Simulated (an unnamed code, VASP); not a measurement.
**One calculation of Bi2Te3, two programs**

```
Bi Te
1.0
     2.19300    1.26613   10.47064
    -2.19300    1.26613   10.47064
     0.00000   -2.53226   10.47064
Bi Te
2 3
Direct
  0.40000 0.40000 0.40000
  0.60000 0.60000 0.60000
  0.00000 0.00000 0.00000
  0.20950 0.20950 0.20950
  0.79050 0.79050 0.79050
```

Change from the starting cell: zz strain of +3 %.

Alike in both runs: task single point; functional PBEsol; k mesh 7 × 7 × 7; occupations fermi-dirac, width 0.08 eV; no spin polarisation.

|  | VASP | unnamed code |
| --- | --- | --- |
| version | VASP 6.6.1 | unnamed code |
| potentials or method | VASP PAW PBE potentials, release 64 (Bi_d, Te), cutoff 520 eV | all-electron LAPW, scalar-relativistic |

```csv
,VASP,unnamed code,unnamed code less VASP
pressure (GPa),-2.1,-2.0,+0.01
"traceless stress, the component that is largest in VASP (GPa)",-0.93,-0.93,-0.005
rms of the force components (eV/Å),0.136,0.142,+0.0060
```

VASP's potentials were made for PBE, not for PBEsol. Atom by atom the forces differ by 0.006 eV/Å (rms over components). The unnamed code ran all-electron here, and VASP with PAW potentials.

Neither program's run includes spin-orbit coupling.

Cost of the runs:

- unnamed code: 37 s of wall time on 2 threads of an Intel Xeon 6975P-C (Granite Rapids), started by `dft run input.yaml --threads 2 --pin off --max-ram 8192MiB --backend cpu --events-out ev --progress --plain --runs-dir out`.

Each time is that of a single run on a shared host, so it is rough. A time includes anything else that the run computed. The unnamed code was a development build. These times show the scale of the cost.
